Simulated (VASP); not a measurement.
# GaSb (Imm2) in VASP: single point with LDA

Aim: the single point of GaSb with LDA.

Everything below comes from runs of VASP 6.6.1. Logs are shortened: lines on timing, memory, paths and dates and some standing lists are left out, and cuts for length are marked.

## 1. The cell of the first run

Symmetry: Imm2, No. 44, orthorhombic system. The conventional cell has a = 4.235 Å, b = 4.303 Å, c = 5.989 Å, α = 90.00°, β = 90.00°, γ = 90.00°. Ga (site symmetry mm2) has 4 Sb at 2.60 to 2.61 Å within 3.4 Å. Sb (site symmetry mm2) has 4 Ga at 2.60 to 2.61 Å within 3.4 Å.

## 2. Single point, LDA (strained cell)

Input file INCAR:

```
SYSTEM = GaSb
  ALGO = Normal
  EDIFF = 1E-6
  ENCUT = 500
  GGA_COMPAT = .FALSE.
  ISIF = 2
  ISMEAR = 0
  LASPH = .TRUE.
  LCHARG = .FALSE.
  LREAL = .FALSE.
  LWAVE = .FALSE.
  NBANDS = 16
  NELM = 120
  PREC = Accurate
  SIGMA = 0.1
```

Input file KPOINTS:

```
k-points
0
G
  10 10 10
  0 0 0
```

Input file POSCAR:

```
GaSb
1.0
    0.0241968766      3.0185603497      2.9943634731
    3.0185603497      0.0241968766      2.9943634731
    3.0427572262      3.0427572262     -0.0000000001
Ga Sb
1 1
Direct
    0.0012413148      0.0012413148     -0.0012413148
    0.2487586852      0.2487586852      0.2512413148
```

Potentials or basis: VASP PAW LDA potentials, release 64 (Ga_d, Sb).

The run is started by

```sh
$ cat potpaw_LDA.64/Ga_d/POTCAR potpaw_LDA.64/Sb/POTCAR > POTCAR
$ mpirun -np 1 vasp_std > vasp.out
```

OUTCAR:

```text
SYSTEM = GaSb
   EDIFF = 1E-6
   ENCUT = 500
   ISIF = 2
   ISMEAR = 0
   LASPH = .TRUE.
   LREAL = .FALSE.
   NELM = 120
   PREC = Accurate

 ion  position               nearest neighbor table
   1  0.001  0.001  0.999-   2 2.60   2 2.60   2 2.61   2 2.61
   2  0.249  0.249  0.251-   1 2.60   1 2.60   1 2.61   1 2.61

  LATTYP: Found a body centered orthorhombic cell.
 ALAT       =     4.2346694343
 B/A-ratio  =     1.0161616162
 C/A-ratio  =     1.4142135624

  Lattice vectors:

 A1 = (   3.0185603496,   0.0241968765,  -2.9943634732)
 A2 = (  -3.0185603497,  -0.0241968766,  -2.9943634731)
 A3 = (   0.0241968766,   3.0185603497,   2.9943634731)

Analysis of symmetry for initial positions (statically):
=====================================================================
 Subroutine PRICEL returns:
 Original cell was already a primitive cell.

 Routine SETGRP: Setting up the symmetry group for a
 body centered orthorhombic supercell.

 Subroutine GETGRP returns: Found  4 space group operations
 (whereof  4 operations were pure point group operations)
 out of a pool of  8 trial point group operations.

The static configuration has the point symmetry C_2v.

Analysis of symmetry for dynamics (positions and initial velocities):
=====================================================================
 Subroutine PRICEL returns:
 Original cell was already a primitive cell.

 Routine SETGRP: Setting up the symmetry group for a
 body centered orthorhombic supercell.

 Subroutine GETGRP returns: Found  4 space group operations
 (whereof  4 operations were pure point group operations)
 out of a pool of  8 trial point group operations.

The dynamic configuration has the point symmetry C_2v.

 Subroutine INISYM returns: Found  4 space group operations
 (whereof  4 operations are pure point group operations),
 and found     1 'primitive' translations

----------------------------------------------------------------------------------------

                                     Primitive cell

  volume of cell :      54.5640

  direct lattice vectors                    reciprocal lattice vectors
     0.024196877  3.018560350  2.994363473    -0.166980396  0.166980397  0.166980396
     3.018560350  0.024196877  2.994363473     0.166980397 -0.166980396  0.166980396
     3.042757226  3.042757226 -0.000000000     0.164324645  0.164324645 -0.166980397

  length of vectors
     4.251882487  4.251882487  4.303108536     0.289218531  0.289218531  0.286160148

[... 74 lines left out ...]
   ISPIN  =      1    spin polarized calculation?
   LNONCOLLINEAR =      F non collinear calculations
   LSORBIT =      F    spin-orbit coupling
   LASPH  =      T    aspherical Exc in radial PAW
   ENCUT  =  500.0 eV  36.75 Ry    6.06 a.u.   7.75  7.75  7.85*2*pi/ulx,y,z
   NELM   =    120;   NELMIN=  2; NELMDL= -5     # of ELM steps
   EDIFF  = 0.1E-05   stopping-criterion for ELM
   LREAL  =      F    real-space projection
   EDIFFG = 0.1E-04   stopping-criterion for IOM
   NSW    =      0    number of steps for IOM
   IBRION =     -1    ionic relax: 0-MD 1-quasi-New 2-CG
   NFREE  =      0    steps in history (QN), initial steepest desc. (CG)
   ISIF   =      2    stress and relaxation
   ISYM   =      2    0-nonsym 1-usesym 2-fastsym
   POTIM  = 0.5000    time-step for ionic-motion
   TEBEG  =    0.0;   TEEND  =   0.0 temperature during run
   PSTRESS=    0.0 pullay stress
   NELECT =      18.0000    total number of electrons
   NUPDOWN=      -1.0000    fix difference up-down
   EMIN   =  10.00;   EMAX   =-10.00  energy-range for DOS
   EFERMI =   0.00;   METHOD = LEGACY
   ISMEAR =     0;   SIGMA  =   0.10  broadening in eV -4-tet -1-fermi 0-gaus
   EFERMI_NEDOS =   21; number of points for ismear=-14 and -15
   IALGO  =     38    algorithm
   IMIX   =      4    mixing-type and parameters
     AMIX     =   0.40;   BMIX     =  1.00
     AMIX_MAG =   1.60;   BMIX_MAG =  1.00
  volume/ion in A,a.u.               =      27.28       184.11
  Fermi-wavevector in a.u.,A,eV,Ry     =   1.131176  2.137613 17.409462  1.279559
  Thomas-Fermi vector in A             =   2.267874
   LORBIT       =      0    0 simple, 1 ext, 2 COOP (PROOUT), +10 PAW based schemes
   GGA     = CA    functional components
   LHFCALC =     F    Hartree Fock is set to
   AEXX    =    0.0000 exact exchange contribution
   IVDW    =     0    specifies the selected vdW correction
   LEPSILON=     F    determine dielectric tensor
   LRPA    =     F    only Hartree local field effects (RPA)
 non-spin polarized calculation
 Gauss-broadening in eV      SIGMA  =   0.10
  energy-cutoff  :      500.00
  volume of cell :       54.56
 maximum number of plane-waves:      1401
   NGX = 15   NGY = 15   NGZ = 15

 number of electron      17.9999999 magnetization

 Free energy of the ion-electron system (eV)
  ---------------------------------------------------
  ext. energy  EPLUGINS =         0.00000000
  ---------------------------------------------------
  free energy    TOTEN  =        -8.66712257 eV

  energy without entropy =       -8.66704937  energy(sigma->0) =       -8.66708597

 E-fermi :   5.3305     XC(G=0):  -9.6048

 val. band max:        5.2398994113   @ k =   0.0000   0.0000   0.0000
 cond. band min:       5.4098736030   @ k =   0.0000   0.0000   0.0000
 fundamental gap:      0.1699741917
 Fermi energy:         5.3304506233

 k-point     1 :       0.0000    0.0000    0.0000
  band No.  band energies     occupation
      1     -10.0598      2.00000
      2     -10.0594      2.00000
      3     -10.0586      2.00000
      4     -10.0026      2.00000
      5     -10.0019      2.00000
      6      -6.6729      2.00000
[... 433 lines left out ...]
      3     -10.0368      2.00000
      4     -10.0131      2.00000
      5      -9.9986      2.00000
      6      -4.9447      2.00000
[... 8 lines left out ...]
     15      15.5352      0.00000
     16      15.7853      0.00000

 [... further k-points ...]
[... 5 lines left out ...]
  --------------------------------------------------------------------------------------
  -------------------------------------------------------------------------------------
  Total        0.2983750      0.2983750      0.4210334     -0.2333985      0.0000000      0.0000000
  in kB        8.7612633      8.7612633     12.3629114     -6.8533395      0.0000000      0.0000000
  external PRESSURE =       9.9618126 kB  Pullay stress =       0.0000000 kB

 VOLUME and BASIS-vectors are now :
 -----------------------------------------------------------------------------
  energy-cutoff  :      500.00
  volume of cell :       54.56
      direct lattice vectors                 reciprocal lattice vectors
     0.024196877  3.018560350  2.994363473    -0.166980396  0.166980397  0.166980396
     3.018560350  0.024196877  2.994363473     0.166980397 -0.166980396  0.166980396
     3.042757226  3.042757226 -0.000000000     0.164324645  0.164324645 -0.166980397

 POSITION                                       TOTAL-FORCE (eV/Angst)
 -----------------------------------------------------------------------------------
      3.04276      3.04276      0.00743         0.000000      0.000000      0.000986
      1.52138      1.52138      1.48975        -0.000000     -0.000000     -0.000986
 -----------------------------------------------------------------------------------
    total drift:                                0.000000      0.000000      0.000106

  FREE ENERGIE OF THE ION-ELECTRON SYSTEM (eV)
  ---------------------------------------------------
  free  energy   TOTEN  =        -8.6671225725 eV

  energy  without entropy=       -8.6670493707  energy(sigma->0) =       -8.66708597
```

OSZICAR:

```text
N       E                     dE             d eps       ncg     rms          rms(c)
DAV:   1     0.819560138315E+02    0.81956E+02   -0.84236E+03  5552   0.136E+03
DAV:   2    -0.225191860939E+01   -0.84208E+02   -0.81110E+02  6608   0.297E+02
DAV:   3    -0.868014981033E+01   -0.64282E+01   -0.64131E+01  6488   0.652E+01
DAV:   4    -0.879752089115E+01   -0.11737E+00   -0.11736E+00  7008   0.991E+00
DAV:   5    -0.880021762861E+01   -0.26967E-02   -0.26967E-02  6856   0.133E+00    0.349E+00
DAV:   6    -0.870556255218E+01    0.94655E-01   -0.73682E-02  8216   0.426E+00    0.203E+00
DAV:   7    -0.866726373565E+01    0.38299E-01   -0.53830E-02  6488   0.179E+00    0.297E-01
DAV:   8    -0.866705432851E+01    0.20941E-03   -0.48966E-03  6576   0.809E-01    0.110E-01
DAV:   9    -0.866712926039E+01   -0.74932E-04   -0.35195E-04  6760   0.157E-01    0.425E-02
DAV:  10    -0.866712065977E+01    0.86006E-05   -0.19113E-05  7120   0.365E-02    0.141E-02
DAV:  11    -0.866712260719E+01   -0.19474E-05   -0.43974E-06  6528   0.186E-02    0.576E-03
DAV:  12    -0.866712257252E+01    0.34675E-07   -0.20722E-07  4040   0.333E-03
   1 F= -.86671226E+01 E0= -.86670860E+01  d E =-.732018E-04
```

Run time: 79 s. Hardware: 1 thread of Intel Xeon (Emerald Rapids), shared host; peak memory 0.27 GiB.

What came out:

| Quantity | Value |
| --- | --- |
| Free energy | -8.6671 eV |
| Pressure | 1.0 GPa |
| Band gap on the k mesh | 0.17 eV |

Caveat: the cell differs from its parent crystal (strained cell); semilocal functionals underestimate gaps, and a narrow one can read as zero; spin-orbit coupling is left out, which moves the levels of the heavy elements.
